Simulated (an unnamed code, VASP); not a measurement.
**One calculation of Na2S, two programs**

```
S Na
1.0
     0.00000    3.27350    3.27350
     3.27350    0.00000    3.27350
     3.27350    3.27350    0.00000
S Na
1 2
Direct
  0.00000 0.00000 0.00000
  0.75000 0.75000 0.75000
  0.25000 0.25000 0.25000
```

Alike in both runs: task single point; functional PBEsol; k mesh 7 × 7 × 7; occupations fermi-dirac, width 0.05 eV; no spin polarisation.

|  | VASP | unnamed code |
| --- | --- | --- |
| version | VASP 6.6.1 | unnamed code |
| potentials or method | VASP PAW PBE potentials, release 64 (S, Na_pv), cutoff 500 eV | all-electron LAPW, scalar-relativistic |

|  | VASP | unnamed code | unnamed code less VASP |
| --- | --- | --- | --- |
| gap on the k mesh at the Fermi level (eV) | 2.36 | 2.36 | +0.004 |
| least direct gap on the mesh (eV) | 2.36 | 2.36 | +0.004 |
| pressure (GPa) | -0.5 | -0.6 | -0.04 |

VASP's potentials were made for PBE, not for PBEsol. The unnamed code ran all-electron here, and VASP with PAW potentials.

Cost of the runs:

- unnamed code: 1.5 s of wall time on 2 threads of an Intel Xeon Platinum 8488C (Sapphire Rapids), started by `dft run input.yaml --threads 2 --pin off --max-ram 8192MiB --backend cpu --events-out ev --progress --plain --runs-dir out`.

Each time is that of a single run on a host shared with other jobs, which can slow it. A time includes anything else that the run computed. The unnamed code was a development build. These times show the scale of the cost.
